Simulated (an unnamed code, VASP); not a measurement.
Bi2Te3 in VASP and in the unnamed code

INCAR

```
  PREC = Accurate
  ENCUT = 520
  EDIFF = 1E-6
  ISMEAR = -1
  SIGMA = 0.05
  LREAL = F
  LASPH = T
  NELM = 80
  ALGO = Normal
  ISIF = 2
  LWAVE = F
  LCHARG = F
  GGA = PE
  NBANDS = 32
```

File KPOINTS:

```
regular mesh
0
Gamma
  7 7 7
```

File POSCAR:

```
Bi2Te3
1.0
    2.1633612316      1.2490171894     10.0282759508
   -2.1633612316      1.2490171894     10.0282759508
    0.0000000000     -2.4980343789     10.0282759508
Bi Te
2 3
Direct
    0.6000000000      0.6000000000      0.6000000000
    0.4000000000      0.4000000000      0.4000000000
    0.7905000000      0.7905000000      0.7905000000
    0.2095000000      0.2095000000      0.2095000000
    0.0000000000      0.0000000000      0.0000000000
```

Contents of input.yaml:

```yaml
crystal:
  lattice:
    - [2.1633612316, 1.2490171894, 10.0282759508]
    - [-2.1633612316, 1.2490171894, 10.0282759508]
    - [0.0, -2.4980343789, 10.0282759508]
  atoms:
    - { symbol: Bi, position: [0.6, 0.6, 0.6] }
    - { symbol: Bi, position: [0.4, 0.4, 0.4] }
    - { symbol: Te, position: [0.7905, 0.7905, 0.7905] }
    - { symbol: Te, position: [0.2095, 0.2095, 0.2095] }
    - { symbol: Te, position: [0.0, 0.0, 0.0] }
hamiltonian:
  xc: pbe
  pseudopotentials: { kind: nc, source: spms }
kpoints:
  mp_grid: { grid: [7, 7, 7] }
scf:
  occupations: { method: fermi_dirac, width: 0.05 }
output:
  forces: true
  stress: true
  eigenvalues: true
```

Alike in both runs: task single point; functional PBE; k mesh 7 × 7 × 7; occupations fermi-dirac, width 0.05 eV; no spin polarisation.

|  | VASP | unnamed code |
| --- | --- | --- |
| version | VASP 6.6.1 | unnamed code |
| potentials or method | VASP PAW PBE potentials, release 64 (Bi_d, Te) | SPMS NC |
| plane-wave cutoff (eV) | 520 | 680 |
| valence electrons in the cell | 48 | 78 |

|  | VASP | unnamed code | unnamed code less VASP |
| --- | --- | --- | --- |
| gap on the k mesh at the Fermi level (eV) | 0.25 | 0.26 | +0.005 |
| least direct gap on the mesh (eV) | 0.25 | 0.26 | +0.005 |
| pressure (GPa) | 4.4 | 4.5 | +0.12 |
| traceless stress, the component that is largest in VASP (GPa) | -0.03 | -0.07 | -0.041 |
| rms of the force components (eV/Å) | 0.093 | 0.098 | +0.0049 |

Atom by atom the forces differ by 0.005 eV/Å (rms over components). With one functional, cell and mesh, what is left measures potentials, basis and numerics. VASP's potentials hold 48 valence electrons a cell and the unnamed code's 78, so a difference there can come from the potentials and not from the codes.

Spin-orbit coupling is off throughout. Noted on the unnamed code's run: odd divisions of the mesh miss points on the zone boundary, where band edges often lie, so the gap on the mesh can be too wide.

How long it took:

|  | VASP | unnamed code |
| --- | --- | --- |
| wall time | not given | 6.7 s |
| run on | 1 core | 2 threads |
| processor | Intel Xeon 6975P-C (Granite Rapids) | Intel Xeon 6975P-C (Granite Rapids) |
| launch command | `mpirun -np 1 vasp_std > vasp.out` | `dft run input.yaml --threads 2 --pin off --max-ram 5120MiB --backend cpu --events-out ev --progress --plain --runs-dir out` |

Each time is that of a single run on a shared host, so it is rough. A run may also have computed things that aren't shown. The unnamed code was a development build.
